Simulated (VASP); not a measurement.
Input of a VASP 6.6.1 run:

Contents of POSCAR:

```
SnO2
1.0
   -2.0558980457      2.0558980457      4.8262104350
    2.0558980457     -2.0558980457      4.8262104350
    2.0558980457      2.0558980457     -4.8262104350
Sn O
2 4
Direct
    0.7500000000      0.2500000000      0.5000000000
    0.0000000000      0.0000000000      0.0000000000
    0.7963663280      0.7963663280      0.0000000000
    0.9536336720      0.4536336720      0.5000000000
    0.2036336720      0.2036336720      0.0000000000
    0.5463663280      0.0463663280      0.5000000000
```

The input INCAR.step1:

```
SYSTEM = SnO2
PREC = Accurate
ENCUT = 520
ISMEAR = 0
SIGMA = 0.05
LREAL = .False.
LASPH = .True.
NELM = 80
NBANDS = 35
GGA = PE
ALGO = Normal
EDIFF = 1E-4
LWAVE = .True.
LCHARG = .False.
```

Contents of INCAR.step2:

```
SYSTEM = SnO2
PREC = Accurate
ENCUT = 520
EDIFF = 1E-6
ISMEAR = 0
SIGMA = 0.05
LREAL = .False.
LASPH = .True.
NELM = 80
ALGO = Normal
ISIF = 2
LWAVE = .False.
LCHARG = .True.
METAGGA = R2SCAN
LMIXTAU = .True.
LELF = .True.
LVHAR = .True.
NBANDS = 35
ISTART = 1
```

Contents of KPOINTS:

```
regular mesh
0
Gamma
  10 10 10
  0 0 0
```

Potentials or basis: VASP PAW PBE potentials, release 64 (Sn_d, O).

Run with:

```sh
$ cat potpaw_PBE.64/Sn_d/POTCAR potpaw_PBE.64/O/POTCAR > POTCAR
$ cp INCAR.step1 INCAR
$ mpirun -np 1 vasp_std > vasp.out
$ cp INCAR.step2 INCAR
$ mpirun -np 1 vasp_std > vasp.out
```

(1) Predict the largest force.

(2) Estimate the pressure.

(3) Estimate the band gap on the k mesh.

## Answers

(1) 1.379 eV/Å.

(2) 5.5 GPa.

(3) 2.71 eV (least direct gap 3.19 eV).

Caveat: the stress differs along the axes, from -2 to 21 GPa; the PAW data sets were made with another functional, which shifts forces and pressure a little; spin-orbit coupling is left out, which moves the levels of the heavy elements.

Run time: the r2SCAN single point behind this (6 atoms in its input) took 55 min (wall time) on one MPI rank of virtual AMD Turin. The host was shared with other jobs, which can slow a run.
